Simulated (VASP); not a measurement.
Set up this calculation in VASP 6.6.1, as the native input.

```yaml
Task: single point
Functional: PBEsol
Potentials_or_basis: VASP PAW PBE potentials, release 64 (K_sv)
Cutoff: 400 eV
k_mesh: 8 × 6 × 1
Occupations: fermi-dirac, width 0.1 eV
Spin: no spin polarisation
Dipole_correction: yes
Further_INCAR_settings: ALGO = Normal; EDIFF = 1e-06; NBANDS = 10; NELMDL = -8
```

The structure of K lies in POSCAR:

```
K
1.0
    4.6549483518      0.0000000000      0.0000000000
    0.0000000000      6.5830910912      0.0000000000
    0.0000000000      0.0000000000      7.0000000000
K
1
Direct
    0.0000000000      0.0000000000      0.5000000000
```

The input as run:

INCAR

```
PREC     = Accurate       # precision mode
ENCUT    = 400            # plane-wave cutoff, eV
EDIFF    = 1E-6           # SCF threshold, eV
ISMEAR   = -1             # smearing method
SIGMA    = 0.1            # smearing width, eV
LREAL    = False          # projectors in reciprocal space
LASPH    = True           # aspherical terms in the spheres
NELM     = 120            # most SCF steps
ALGO     = Normal         # electronic algorithm
ISIF     = 2              # what is computed and relaxed
LWAVE    = False          # write WAVECAR
LCHARG   = True           # write CHGCAR
LDIPOL   = True         
IDIPOL   = 3            
DIPOL    = 0.5 0.5 0.500
GGA      = PS             # functional
LELF     = True           # ELF
LVHAR    = True         
LVACPOTAV= True         
NBANDS   = 10             # bands
GGA_COMPAT= False        
NELMDL   = -8
```

KPOINTS

```
regular mesh
0
Gamma
  8 6 1
```

Potentials or basis: VASP PAW PBE potentials, release 64 (K_sv).

The run is started by

```sh
$ cat potpaw_PBE.64/K_sv/POTCAR > POTCAR
$ mpirun -np 1 vasp_std > vasp.out
```

Results of the run:

| Property | Result |
| --- | --- |
| Band gap on the k mesh | zero (an odd number of electrons rules out a gap without spin polarisation) |

Run time: 30 s on 1 thread of Intel Xeon 8481C (shared host), peak memory 0.24 GiB.
